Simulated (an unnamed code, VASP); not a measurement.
Two plane-wave programs on Ti

The input INCAR:

```
ALGO     = Fast           # electronic algorithm
EDIFF    = 1E-6           # SCF threshold, eV
ENCUT    = 520            # plane-wave cutoff, eV
GGA      = PS             # functional
ISIF     = 2              # what is computed and relaxed
ISMEAR   = 0              # smearing method
LASPH    = T              # aspherical terms in the spheres
LCHARG   = F              # write CHGCAR
LREAL    = F              # projectors in reciprocal space
LWAVE    = F              # write WAVECAR
NBANDS   = 32             # bands
NELM     = 100            # most SCF steps
PREC     = Accurate       # precision mode
SIGMA    = 0.15           # smearing width, eV
```

File KPOINTS:

```
k-points
0
Gamma
  18 18 6
```

The input POSCAR:

```
Ti
1.0
    2.9001878206      0.0000000000      0.0000000000
   -1.4500939103      2.5116363284      0.0000000000
    0.0000000000      0.0000000000      9.1816218367
Ti
4
Direct
    0.2896809881      0.6666666667      0.1250000000
    0.3769856786      0.6666666667      0.6250000000
    0.6521158849      0.3333333333      0.3750000000
    0.6812174484      0.3333333333      0.8750000000
```

Input for the unnamed code:

```yaml
crystal:
  lattice:
    - [2.9001878206, 0.0, 0.0]
    - [-1.4500939103, 2.5116363284, 0.0]
    - [0.0, 0.0, 9.1816218367]
  atoms:
    - { symbol: Ti, position: [0.2896809881, 0.6666666667, 0.125] }
    - { symbol: Ti, position: [0.3769856786, 0.6666666667, 0.625] }
    - { symbol: Ti, position: [0.6521158849, 0.3333333333, 0.375] }
    - { symbol: Ti, position: [0.6812174484, 0.3333333333, 0.875] }
basis:
  ecutwfc: 520.0
kpoints:
  mp_grid: { grid: [18, 18, 6] }
hamiltonian:
  xc: pbesol
  pseudopotentials: { kind: paw, paw: { folder: soft_1 } }
scf:
  occupations: { method: gaussian, width: 0.15 }
output:
  forces: true
  stress: true
  eigenvalues: true
```

Change from the starting cell: mode 4 frozen in at -0.127 Å and mode 5 at -0.042 Å (largest displacements).

Alike in both runs: task single point; functional PBEsol; k mesh 18 × 18 × 6; occupations gaussian, width 0.15 eV; no spin polarisation.

```csv
,VASP,unnamed code
version,VASP 6.6.1,unnamed code
potentials or method,"VASP PAW PBE potentials, release 64 (Ti_sv)","scalar-relativistic, plane waves, PAW"
plane-wave cutoff (eV),520,520
valence electrons in the cell,48,48
```

```tsv
	VASP	unnamed code	unnamed code less VASP
gap on the k mesh at the Fermi level (eV)	none	none	-
pressure (GPa)	-0.4	-0.1	+0.28
traceless stress, the component that is largest in VASP (GPa)	-0.18	-0.18	+0.003
rms of the force components (eV/Å)	0.077	0.077	+0.0001
```

VASP's potentials were made for PBE, not for PBEsol, and the unnamed code warns of the same on its side. Atom by atom the forces differ by 0.000 eV/Å (rms over components). A gap of «none» marks a metal or a gap that the smearing closes. With one functional, cell and mesh, what is left measures potentials, basis and numerics.

How long it took:

|  | unnamed code | VASP |
| --- | --- | --- |
| wall time | 40 s | not given |
| run on | 4 threads | 1 core |
| processor | AMD EPYC 7R43 (Zen 3) | Intel Xeon 6975P-C (Granite Rapids) |
| launch command | `dft run input.yaml --threads 4 --pin off --max-ram 8192MiB --backend cpu --events-out ev --progress --plain --runs-dir out` | `mpirun -np 1 vasp_std > vasp.out` |

Each run was timed once on a host shared with other jobs, which can slow it. A time includes anything else that the run computed. The unnamed code was a development build. These times show the scale of the cost.
